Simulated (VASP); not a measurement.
Write the native input for VASP 6.6.1 that does the following.

```yaml
Task: single point
Functional: PBEsol
Potentials_or_basis: VASP PAW PBE potentials, release 64 (Zn, P, Si)
Cutoff: 500 eV
k_mesh: 7 × 7 × 7
Occupations: fermi-dirac, width 0.05 eV
Spin: no spin polarisation
Dipole_correction: no
Further_INCAR_settings: ALGO = Normal; EDIFF = 1e-06; NBANDS = 36
```

The structure of ZnSiP2 lies in POSCAR:

```
ZnSiP2
1.0
   -2.6867032364      2.6867032364      5.2300306318
    2.6867032364     -2.6867032364      5.2300306318
    2.6867032364      2.6867032364     -5.2300306318
Zn P Si
2 4 2
Direct
    0.7500000000      0.2500000000      0.5000000000
    0.0000000000      0.0000000000      0.0000000000
    0.1423012000      0.6250000000      0.0173012000
    0.6076988000      0.1250000000      0.9826988000
    0.8750000000      0.8576988000      0.4826988000
    0.3750000000      0.3923012000      0.5173012000
    0.2500000000      0.7500000000      0.5000000000
    0.5000000000      0.5000000000      0.0000000000
```

These files were run (other wordings do the same):

INCAR

```
SYSTEM = ZnSiP2
PREC = Accurate
ENCUT = 500
EDIFF = 1E-6
ISMEAR = -1
SIGMA = 0.05
LREAL = .FALSE.
LASPH = .TRUE.
NELM = 120
ALGO = Normal
ISIF = 2
LWAVE = .FALSE.
LCHARG = .FALSE.
GGA = PS
NBANDS = 36
GGA_COMPAT = .FALSE.
```

KPOINTS

```
Automatic mesh
0
G
  7 7 7
  0 0 0
```

Potentials or basis: VASP PAW PBE potentials, release 64 (Zn, P, Si).

The run is started by

```console
$ cat potpaw_PBE.64/Zn/POTCAR potpaw_PBE.64/P/POTCAR potpaw_PBE.64/Si/POTCAR > POTCAR
$ mpirun -np 1 vasp_std > vasp.out
```

Results of the run:

| Quantity | Value |
| --- | --- |
| Pressure | -0.6 GPa |
| Largest force | 0.145 eV/Å |
| Band gap on the k mesh | 1.20 eV |

Caveat: the PAW data sets were made with another functional, which shifts forces and pressure a little.

Run time: 97 s on 1 thread of Intel(R) Xeon(R) 6975P-C (Granite Rapids), on a shared host, peak memory 0.42 GiB.
